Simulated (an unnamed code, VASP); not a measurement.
## Na in VASP and in the unnamed code

```
CELL_PARAMETERS angstrom
0.00000 2.64402 2.64402
2.64402 0.00000 2.64402
2.64402 2.64402 0.00000
ATOMIC_POSITIONS crystal
Na 0.00000 0.00000 0.00000
```

Change from the starting cell: volume scaled by 1, crystal datasets.

Alike in both runs: task single point; functional PBE; k mesh 14 × 14 × 14; occupations fermi-dirac, width 0.1 eV; no spin polarisation.

```csv
,VASP,unnamed code
version,VASP 6.6.1,unnamed code
potentials or method,"VASP PAW PBE potentials, release 64 (Na_pv), cutoff 520 eV","all-electron PAW with datasets made for the crystal, scalar-relativistic"
```

```csv
,VASP,unnamed code,unnamed code less VASP
pressure (GPa),0.0,0.0,+0.04
```

The unnamed code ran all-electron here, and VASP with PAW potentials.

Cost of the runs:

|  | VASP | unnamed code |
| --- | --- | --- |
| wall time | not given | 4.1 s |
| run on | 1 core | 1 thread |
| processor | Intel Xeon Platinum 8259CL (Skylake/Cascade Lake) | Arm Neoverse V1 |
| launch command | `mpirun -np 1 vasp_std > vasp.out` | `dft run input.yaml --threads 1 --pin off --max-ram 2048MiB --backend cpu --events-out ev --progress --plain --runs-dir out` |

Each time is that of a single run on a host shared with other jobs, which can slow it. A run may also have computed things that aren't shown. The unnamed code was a development build. These times show the scale of the cost.
